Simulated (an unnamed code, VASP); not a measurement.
One calculation of Ge, two programs

```
Ge
1.0
     2.60474   -2.93805    0.00000
     2.60474    2.93805    0.00000
     0.00000    0.00000    2.72102
Ge
2
Direct
  0.77505 0.22495 0.00000
  0.22495 0.77505 0.00000
```

Alike in both runs: functional PBE; k mesh 4 × 4 × 6; occupations gaussian, width 0.1 eV; no spin polarisation.

The unnamed code relaxed the structure, and its values are those at the end. VASP's run is a single point on that final structure, the one shown.

```csv
,VASP,unnamed code
version,VASP 6.6.1,unnamed code
potentials or method,"VASP PAW PBE potentials, release 64 (Ge_d)","scalar-relativistic, plane waves, PAW"
plane-wave cutoff (eV),520,420
valence electrons in the cell,28,28
```

VASP gave:

| Quantity | Value |
| --- | --- |
| gap on the k mesh at the Fermi level (eV) | none |
| pressure (GPa) | 0.0 |
| rms of the force components (eV/Å) | 0.007 |

Question: Which values does the unnamed code return?

Answer: gap on the k mesh at the Fermi level (eV): none; pressure (GPa): -0.1; rms of the force components (eV/Å): 0.006.

A gap of «none» marks a metal or a gap that the smearing closes. With one functional, cell and mesh, what is left measures potentials, basis and numerics.

The k mesh is coarse, so the values compare programs but aren't converged.

Cost of the runs:

- unnamed code: 5.7 s of wall time on 1 thread of an Arm Neoverse V2, started by `dft run input.yaml --threads 1 --pin off --max-ram 2560MiB --backend cpu --events-out ev --progress --plain --runs-dir out`.

Each time is that of a single run on a shared host, so it is rough. The unnamed code's time covers its whole relaxation, of 5 steps. The unnamed code was a development build.
